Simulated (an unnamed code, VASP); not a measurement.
Na in VASP and in the unnamed code

File POSCAR:

```
Na
1.0
    3.1869303511      0.0000000000      0.0000000000
   -1.5934651755      2.7599626442      0.0000000000
    0.0000000000      0.0000000000     10.4095129558
Na
4
Direct
    0.0000000000      0.0000000000      0.0000000000
    0.0000000000      0.0000000000      0.5000000000
    0.3333333333      0.6666666667      0.2500000000
    0.6666666667      0.3333333333      0.7500000000
```

File INCAR.step1:

```
SYSTEM = Na
PREC = Accurate ; ENCUT = 600
ISMEAR = 0 ; SIGMA = 0.1
LREAL = .False. ; LASPH = .True.
NELM = 100 ; GGA = PE
ALGO = Normal ; EDIFF = 1E-4
LWAVE = .True. ; LCHARG = .False.
```

File INCAR.step2:

```
SYSTEM = Na
PREC = Accurate ; ENCUT = 600
EDIFF = 1E-7 ; ISMEAR = 0
SIGMA = 0.1 ; LREAL = .False.
LASPH = .True. ; NELM = 100
ALGO = Normal ; ISIF = 3
LWAVE = .False. ; LCHARG = .False.
METAGGA = R2SCAN ; LMIXTAU = .True.
IBRION = 2 ; NSW = 80
EDIFFG = -0.05 ; ISTART = 1
```

Contents of KPOINTS:

```
regular mesh
0
Gamma
  6 6 2
  0 0 0
```

Input for the unnamed code:

```yaml
crystal:
  lattice:
    - [3.1869303511, 0.0, 0.0]
    - [-1.5934651755, 2.7599626442, 0.0]
    - [0.0, 0.0, 10.4095129558]
  atoms:
    - { symbol: Na, position: [0.0, 0.0, 0.0] }
    - { symbol: Na, position: [0.0, 0.0, 0.5] }
    - { symbol: Na, position: [0.3333333333, 0.6666666667, 0.25] }
    - { symbol: Na, position: [0.6666666667, 0.3333333333, 0.75] }
basis:
  ecutwfc: 500
kpoints:
  mp_grid: { grid: [6, 6, 2] }
hamiltonian:
  xc: r2scan
scf:
  occupations: { method: gaussian, width: 0.1 }
output:
  forces: true
  stress: true
  eigenvalues: true
relax:
  adjacent_minimum: "off"
  f_tol: 0.05
  max_steps: 60
  cell: { stress_tol: 0.5 }
```

Alike in both runs: task relaxation of cell and atoms; functional r2SCAN; k mesh 6 × 6 × 2; occupations gaussian, width 0.1 eV; no spin polarisation.

```csv
,VASP,unnamed code
version,VASP 6.6.1,unnamed code
potentials or method,"VASP PAW PBE potentials, release 64 (Na_pv), cutoff 600 eV","scalar-relativistic, plane waves, PAW"
valence electrons in the cell,28,36
```

```tsv
	VASP	unnamed code	unnamed code less VASP
gap on the k mesh at the Fermi level, each at its own relaxed structure (eV)	none	none	-
relaxed volume (Å³/atom)	36.41	37.89	+1.480
relaxed cell length with the largest relative difference (Å)	3.757	3.813	+0.0557
```

VASP's potentials were made for PBE, not for r2SCAN. A gap of «none» marks a metal or a gap that the smearing closes. VASP's potentials hold 28 valence electrons a cell and the unnamed code's 36, so a difference there can come from the potentials and not from the codes.

The k mesh is coarse, so the values compare programs but aren't converged. Noted on VASP's run: the volume moved by over 15 %.

How long it took:

- unnamed code: 55 s of wall time on 1 thread of an Intel Xeon Platinum 8259CL (Skylake/Cascade Lake), started by `dft run input.yaml --threads 1 --pin off --max-ram 2560MiB --backend cpu --events-out ev --progress --plain --runs-dir out`.

Each time is that of a single run on a shared host, so it is rough. The unnamed code's time covers its whole relaxation, of 6 steps. The unnamed code was a development build. These times show the scale of the cost.
